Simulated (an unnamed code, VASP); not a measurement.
# Two plane-wave programs on Cd4SbO

```
Cd Sb O
1.0
     0.00000    4.49011    4.49011
     4.49011    0.00000    4.49011
     4.49011    4.49011    0.00000
Cd Sb O
4 1 1
Direct
  0.88796 0.33612 0.88796
  0.88796 0.88796 0.88796
  0.33612 0.88796 0.88796
  0.88796 0.88796 0.33612
  0.25000 0.25000 0.25000
  0.75000 0.75000 0.75000
```

Alike in both runs: functional PBE; k mesh 8 × 8 × 8; occupations gaussian, width 0.1 eV; no spin polarisation.

The unnamed code relaxed the structure, and its values are those at the end. VASP's run is a single point on that final structure, the one shown.

|  | VASP | unnamed code |
| --- | --- | --- |
| version | VASP 6.6.1 | unnamed code |
| potentials or method | VASP PAW PBE potentials, release 64 (Cd, Sb, O) | scalar-relativistic, plane waves, PAW |
| plane-wave cutoff (eV) | 520 | 420 |
| valence electrons in the cell | 59 | 101 |

```tsv
	VASP	unnamed code	unnamed code less VASP
gap on the k mesh at the Fermi level (eV)	none	none	-
pressure (GPa)	0.4	0.0	-0.41
rms of the force components (eV/Å)	0.033	0.000	-0.0333
```

A gap of «none» marks a metal or a gap that the smearing closes. The functional is the same, so the differences come from potentials, cutoffs and numerics. VASP's potentials hold 59 valence electrons a cell and the unnamed code's 101, so a difference there can come from the potentials and not from the codes.

Neither program's run includes spin-orbit coupling.

How long it took:

|  | unnamed code | VASP |
| --- | --- | --- |
| wall time | 124 s | not given |
| run on | 1 thread | 1 core |
| processor | Intel Xeon at 2.7 GHz | Intel Xeon 6975P-C (Granite Rapids) |
| launch command | `dft run input.yaml --threads 1 --pin off --max-ram 2560MiB --backend cpu --events-out ev --progress --plain --runs-dir out` | `mpirun -np 1 vasp_std > vasp.out` |

Each run was timed once on a host shared with other jobs, which can slow it. The unnamed code's time covers its whole relaxation, of 5 steps. The unnamed code was a development build. These times show the scale of the cost.
